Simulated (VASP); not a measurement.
# CmI2 (R-3m) in VASP: single point with PBEsol

Aim: the single point of CmI2 with PBEsol.

Everything below comes from runs of VASP 6.6.1. Logs are shortened: lines on timing, memory, paths and dates and some standing lists are left out, and cuts for length are marked.

### Step 1. The cell of the first run

It takes space group R-3m (No. 166, trigonal). Conventional cell: a = 5.024 Å, b = 5.024 Å, c = 22.783 Å, α = 90.00°, β = 90.00°, γ = 120.00°. Cm (site symmetry -3m) has 6 I at 3.44 Å within 4.5 Å. Within 4.5 Å of I (site symmetry 3m) lie 3 Cm at 3.44 Å.

### Step 2. Single point, PBEsol, collinear spin

INCAR

```
ALGO     = Normal         # electronic algorithm
EDIFF    = 1E-7           # SCF threshold, eV
ENCUT    = 520            # plane-wave cutoff, eV
GGA      = PS             # functional
ISIF     = 2              # what is computed and relaxed
ISMEAR   = 0              # smearing method
ISPIN    = 2              # spin polarisation
LASPH    = T              # aspherical terms in the spheres
LCHARG   = F              # write CHGCAR
LMAXMIX  = 6              # l up to which the mixer works
LORBIT   = 11             # projections on sites
LREAL    = F              # projectors in reciprocal space
LWAVE    = F              # write WAVECAR
MAGMOM   = 7 0 0          # initial moments
NBANDS   = 27             # bands
NELM     = 150            # most SCF steps
PREC     = Accurate       # precision mode
SIGMA    = 0.05           # smearing width, eV
```

KPOINTS

```
k-points
0
Gamma
  4 4 4
```

POSCAR

```
CmI2
1.0
    2.5118937220      1.4502425166      7.5944007597
   -2.5118937220      1.4502425166      7.5944007597
    0.0000000000     -2.9004850333      7.5944007597
Cm I
1 2
Direct
    0.0000000000      0.0000000000      0.0000000000
    0.2520000000      0.2520000000      0.2520000000
    0.7480000000      0.7480000000      0.7480000000
```

Potentials or basis: VASP PAW PBE potentials, release 64 (Cm, I).

On the command line:

```
$ cat potpaw_PBE.64/Cm/POTCAR potpaw_PBE.64/I/POTCAR > POTCAR
$ mpirun -np 1 vasp_std > vasp.out
```

OUTCAR:

```text
EDIFF = 1E-7
   ENCUT = 520
   GGA = PS
   ISIF = 2
   ISMEAR = 0
   ISPIN = 2
   LASPH = T
   LORBIT = 11
   LREAL = F
   NELM = 150
   PREC = Accurate

 ion  position               nearest neighbor table
   1  0.000  0.000  0.000-   3 3.44   3 3.44   2 3.44   2 3.44   3 3.44   2 3.44
   2  0.252  0.252  0.252-   1 3.44   1 3.44   1 3.44
   3  0.748  0.748  0.748-   1 3.44   1 3.44   1 3.44

  LATTYP: Found a trigonal (rhomboedric) cell.
 ALAT       =     8.1294364089
 COS(alpha) =     0.8090535273

  Lattice vectors:

 A1 = (   2.5118937220,   1.4502425166,   7.5944007597)
 A2 = (  -2.5118937220,   1.4502425166,   7.5944007597)
 A3 = (   0.0000000000,  -2.9004850333,   7.5944007597)

Analysis of symmetry for initial positions (statically):
=====================================================================
 Subroutine PRICEL returns:
 Original cell was already a primitive cell.

 Routine SETGRP: Setting up the symmetry group for a
 trigonal (rhombohedral) supercell.

 Subroutine GETGRP returns: Found 12 space group operations
 (whereof 12 operations were pure point group operations)
 out of a pool of 12 trial point group operations.

The static configuration has the point symmetry D_3d.

Analysis of symmetry for dynamics (positions and initial velocities):
=====================================================================
 Subroutine PRICEL returns:
 Original cell was already a primitive cell.

 Routine SETGRP: Setting up the symmetry group for a
 trigonal (rhombohedral) supercell.

 Subroutine GETGRP returns: Found 12 space group operations
 (whereof 12 operations were pure point group operations)
 out of a pool of 12 trial point group operations.

The dynamic configuration has the point symmetry D_3d.

Analysis of structural, dynamic, and magnetic symmetry:
=====================================================================
 Subroutine PRICEL returns:
 Original cell was already a primitive cell.

 Routine SETGRP: Setting up the symmetry group for a
 trigonal (rhombohedral) supercell.

 Subroutine GETGRP returns: Found 12 space group operations
 (whereof 12 operations were pure point group operations)
 out of a pool of 12 trial point group operations.

The overall configuration has the point symmetry D_3d.

 Subroutine INISYM returns: Found 12 space group operations
 (whereof 12 operations are pure point group operations),
 and found     1 'primitive' translations

----------------------------------------------------------------------------------------

                                     Primitive cell

  volume of cell :     165.9918

  direct lattice vectors                    reciprocal lattice vectors
     2.511893722  1.450242517  7.594400760     0.199053008  0.114923307  0.043891986
    -2.511893722  1.450242517  7.594400760    -0.199053008  0.114923307  0.043891986
     0.000000000 -2.900485033  7.594400760     0.000000000 -0.229846615  0.043891986

  length of vectors
     8.129436409  8.129436409  8.129436409     0.233999942  0.233999942  0.233999942

  position of ions in fractional coordinates (direct lattice)
     0.000000000  0.000000000  0.000000000
     0.252000000  0.252000000  0.252000000
     0.748000000  0.748000000  0.748000000

  ion indices of the primitive-cell ions
   primitive index   ion index
                 1           1
                 2           2
                 3           3

----------------------------------------------------------------------------------------

 KPOINTS: k-points

Automatic generation of k-mesh.
 Grid dimensions read from file:
 generate k-points for:    4    4    4

 Generating k-lattice:

  Cartesian coordinates                     Fractional coordinates (reciprocal lattice)
     0.049763252  0.028730827  0.010972997     0.250000000  0.000000000  0.000000000
    -0.049763252  0.028730827  0.010972997     0.000000000  0.250000000  0.000000000
     0.000000000 -0.057461654  0.010972997     0.000000000  0.000000000  0.250000000

  Length of vectors
     0.058499986  0.058499986  0.058499986

  Shift w.r.t. Gamma in fractional coordinates (k-lattice)
     0.000000000  0.000000000  0.000000000

 Subroutine IBZKPT returns following result:
 ===========================================

 Found     13 irreducible k-points:

 Following reciprocal coordinates:
            Coordinates               Weight
  0.000000  0.000000  0.000000      1.000000
  0.250000  0.000000 -0.000000      6.000000
  0.500000  0.000000 -0.000000      3.000000
  0.250000  0.250000 -0.000000      6.000000
  0.500000  0.250000 -0.000000     12.000000
 -0.250000  0.250000  0.000000      6.000000
  0.500000  0.500000 -0.000000      3.000000
  0.250000  0.250000  0.250000      2.000000
  0.500000  0.250000  0.250000      6.000000
 -0.250000  0.250000  0.250000      6.000000
  0.500000  0.500000  0.250000      6.000000
 -0.250000  0.500000  0.250000      6.000000
  0.500000  0.500000  0.500000      1.000000
   k-points           NKPTS =     13   k-points in BZ     NKDIM =     13   number of bands    NBANDS=     27
   number of dos      NEDOS =    301   number of ions     NIONS =      3
   total plane-waves  NPLWV = 216000
   dimension x,y,z NGX =    60 NGY =   60 NGZ =   60
   dimension x,y,z NGXF=   120 NGYF=  120 NGZF=  120
   ions per type =               1   2
   NGX,Y,Z   is equivalent  to a cutoff of  12.27, 12.27, 12.27 a.u.
   NGXF,Y,Z  is equivalent  to a cutoff of  24.54, 24.54, 24.54 a.u.
 SYSTEM =  unknown system
   PREC   = accura    normal or accurate (medium, high low for compatibility)
   ISTART =      0    job   : 0-new  1-cont  2-samecut
   ICHARG =      2    charge: 1-file 2-atom 10-const
   ISPIN  =      2    spin polarized calculation?
   LNONCOLLINEAR =      F non collinear calculations
   LSORBIT =      F    spin-orbit coupling
   LASPH  =      T    aspherical Exc in radial PAW
   ENCUT  =  520.0 eV  38.22 Ry    6.18 a.u.  15.12 15.12 15.12*2*pi/ulx,y,z
   NELM   =    150;   NELMIN=  2; NELMDL= -5     # of ELM steps
   EDIFF  = 0.1E-06   stopping-criterion for ELM
   LREAL  =      F    real-space projection
   EDIFFG = 0.1E-05   stopping-criterion for IOM
   NSW    =      0    number of steps for IOM
   IBRION =     -1    ionic relax: 0-MD 1-quasi-New 2-CG
   NFREE  =      0    steps in history (QN), initial steepest desc. (CG)
   ISIF   =      2    stress and relaxation
   ISYM   =      2    0-nonsym 1-usesym 2-fastsym
   POTIM  = 0.5000    time-step for ionic-motion
   TEBEG  =    0.0;   TEEND  =   0.0 temperature during run
   PSTRESS=    0.0 pullay stress
   NELECT =      32.0000    total number of electrons
   NUPDOWN=      -1.0000    fix difference up-down
   EMIN   =  10.00;   EMAX   =-10.00  energy-range for DOS
   EFERMI =   0.00;   METHOD = LEGACY
   ISMEAR =     0;   SIGMA  =   0.05  broadening in eV -4-tet -1-fermi 0-gaus
   EFERMI_NEDOS =   21; number of points for ismear=-14 and -15
   IALGO  =     38    algorithm
   IMIX   =      4    mixing-type and parameters
     AMIX     =   0.40;   BMIX     =  1.00
     AMIX_MAG =   1.60;   BMIX_MAG =  1.00
  volume/ion in A,a.u.               =      55.33       373.39
  Fermi-wavevector in a.u.,A,eV,Ry     =   0.945720  1.787152 12.168866  0.894386
  Thomas-Fermi vector in A             =   2.073649
   LORBIT       =     11    0 simple, 1 ext, 2 COOP (PROOUT), +10 PAW based schemes
   GGA     = PS    functional components
   LHFCALC =     F    Hartree Fock is set to
   AEXX    =    0.0000 exact exchange contribution
   IVDW    =     0    specifies the selected vdW correction
   LEPSILON=     F    determine dielectric tensor
   LRPA    =     F    only Hartree local field effects (RPA)
 spin polarized calculation
 Gauss-broadening in eV      SIGMA  =   0.05
  energy-cutoff  :      520.00
  volume of cell :      165.99
 maximum number of plane-waves:      4504
   NGX = 31   NGY = 31   NGZ = 31

 number of electron      32.0000000 magnetization       7.2183389

 Free energy of the ion-electron system (eV)
  ---------------------------------------------------
  ext. energy  EPLUGINS =         0.00000000
  ---------------------------------------------------
  free energy    TOTEN  =       -23.89429082 eV

  energy without entropy =      -23.87628472  energy(sigma->0) =      -23.88528777

 E-fermi :   3.5897     XC(G=0):  -7.2649

 val. band max:        3.5895426210   @ k =   0.5000   0.5000  -0.0000
 cond. band min:       3.5944189068   @ k =  -0.2500   0.2500   0.2500
 fundamental gap:      0.0048762858
 Fermi energy:         3.5896945331

 spin component 1

 k-point     1 :       0.0000    0.0000    0.0000
  band No.  band energies     occupation
      1     -49.5005      1.00000
      2     -19.4963      1.00000
      3     -19.4963      1.00000
      4     -19.4952      1.00000
      5     -10.5146      1.00000
      6     -10.2382      1.00000
[... 19 lines left out ...]
     26       5.4593      0.00000
     27       8.0190      0.00000
[... 336 lines left out ...]
      4     -19.4953      1.00000
      5     -10.4598      1.00000
      6     -10.2979      1.00000
[... 19 lines left out ...]
     26       5.4758      0.00000
     27       7.9558      0.00000
 Fermi energy:         3.5896945331

 spin component 2

 k-point     1 :       0.0000    0.0000    0.0000
  band No.  band energies     occupation
      1     -45.9568      1.00000
      2     -16.8593      1.00000
      3     -16.8593      1.00000
      4     -16.7908      1.00000
      5     -10.5197      1.00000
      6     -10.2432      1.00000
[... 19 lines left out ...]
     26       6.4159      0.00000
     27       8.4987      0.00000
[... 337 lines left out ...]
      5     -10.4649      1.00000
      6     -10.3024      1.00000
[... 19 lines left out ...]
     26       6.3923      0.00000
     27       8.1761      0.00000

------------------------ aborting loop because EDIFF is reached ----------------------------------------

  FORCE on cell =-STRESS in cart. coord.  units (eV):
  Direction    XX          YY          ZZ          XY          YZ          ZX
  --------------------------------------------------------------------------------------
  -------------------------------------------------------------------------------------
  Total       -5.0825998     -5.0825998     -3.7565838      0.0000000      0.0000000      0.0000000
  in kB      -49.0580002    -49.0580002    -36.2590988      0.0000000      0.0000000      0.0000000
  external PRESSURE =     -44.7916997 kB  Pullay stress =       0.0000000 kB

 VOLUME and BASIS-vectors are now :
 -----------------------------------------------------------------------------
  energy-cutoff  :      520.00
  volume of cell :      165.99
      direct lattice vectors                 reciprocal lattice vectors
     2.511893722  1.450242517  7.594400760     0.199053008  0.114923307  0.043891986
    -2.511893722  1.450242517  7.594400760    -0.199053008  0.114923307  0.043891986
     0.000000000 -2.900485033  7.594400760     0.000000000 -0.229846615  0.043891986

 POSITION                                       TOTAL-FORCE (eV/Angst)
 -----------------------------------------------------------------------------------
      0.00000      0.00000      0.00000         0.000000      0.000000     -0.000000
      0.00000     -0.00000      5.74137        -0.000000     -0.000000      0.970602
      0.00000     -0.00000     17.04184        -0.000000      0.000000     -0.970602
 -----------------------------------------------------------------------------------
    total drift:                               -0.000000     -0.000000     -0.000000

  FREE ENERGIE OF THE ION-ELECTRON SYSTEM (eV)
  ---------------------------------------------------
  free  energy   TOTEN  =       -23.8942908186 eV

  energy  without entropy=      -23.8762847166  energy(sigma->0) =      -23.88528777

 total charge

# of ion       s       p       d       f       tot
--------------------------------------------------
    1        2.141   6.222   0.416   7.273  16.052
    2        1.506   2.745   0.011   0.000   4.262
    3        1.506   2.745   0.011   0.000   4.262
--------------------------------------------------
tot          5.153  11.712   0.438   7.273  24.576

 magnetization (x)

# of ion       s       p       d       f       tot
--------------------------------------------------
    1        0.061  -0.122   0.226   6.472   6.637
    2        0.003  -0.046   0.006   0.000  -0.036
    3        0.003  -0.046   0.006   0.000  -0.036
--------------------------------------------------
tot          0.067  -0.213   0.239   6.472   6.565
```

It took 42 min on 1 thread of Intel Xeon Platinum 8488C (Sapphire Rapids), shared host; peak memory 0.7 GiB.

What came out:

```
Free energy                                           : -23.8943 eV
Pressure                                              : -4.5 GPa
Largest force                                         : 0.971 eV/Å
Net moment                                            : 7.22 μB per cell
Site moments                                          : Cm +6.64; I -0.04 μB
Valence electrons inside the program's atomic spheres : Cm 16.05; I 4.26
```

Forces in eV/Å, atoms in the order of the input:
```
Cm   0.000  0.000  0.000
I    0.000  0.000  0.971
I    0.000  0.000 -0.971
```

Levels at points of the mesh, in eV from the Fermi level:
Spin up:
| k point | band 16 | band 17 | band 18 | band 19 | band 20 | band 21 | band 22 | band 23 | band 24 | band 25 |
| --- | --- | --- | --- | --- | --- | --- | --- | --- | --- | --- |
| (0.00, 0.00, 0.00) | -3.51 | -2.89 | -2.89 | -2.80 | -0.61 | 0.38 | 0.38 | 0.96 | 1.86 | 1.87 |
| (0.50, 0.00, 0.00) | -3.48 | -3.47 | -3.29 | -3.19 | -0.23 | 1.02 | 1.38 | 1.60 | 2.13 | 2.22 |
| (0.50, 0.50, 0.00) | -3.48 | -3.47 | -3.22 | -3.17 | -0.34 | 0.69 | 1.39 | 1.53 | 2.07 | 2.25 |
| (0.50, 0.50, 0.50) | -3.51 | -3.12 | -2.93 | -2.93 | -0.24 | 0.41 | 0.41 | 1.25 | 1.83 | 1.89 |
Spin down:
```csv
k point,band 9,band 10,band 11,band 12,band 13,band 14,band 15,band 16
"(0.00, 0.00, 0.00)",-4.07,-3.49,-3.49,-3.31,0.02,0.14,0.17,0.17
"(0.50, 0.00, 0.00)",-4.05,-4.01,-3.87,-3.79,0.01,0.05,0.09,0.17
"(0.50, 0.50, 0.00)",-3.90,-3.90,-3.70,-3.69,0.00,0.05,0.09,0.17
"(0.50, 0.50, 0.50)",-4.02,-3.90,-3.56,-3.56,0.01,0.17,0.17,0.22
```

Caveat: the k points lie up to 0.37 Å⁻¹ apart; the magnetic or orbital state may not be the lowest; the PAW data sets were made with another functional, which shifts forces and pressure a little; spin-orbit coupling is left out, which moves the levels of the heavy elements.
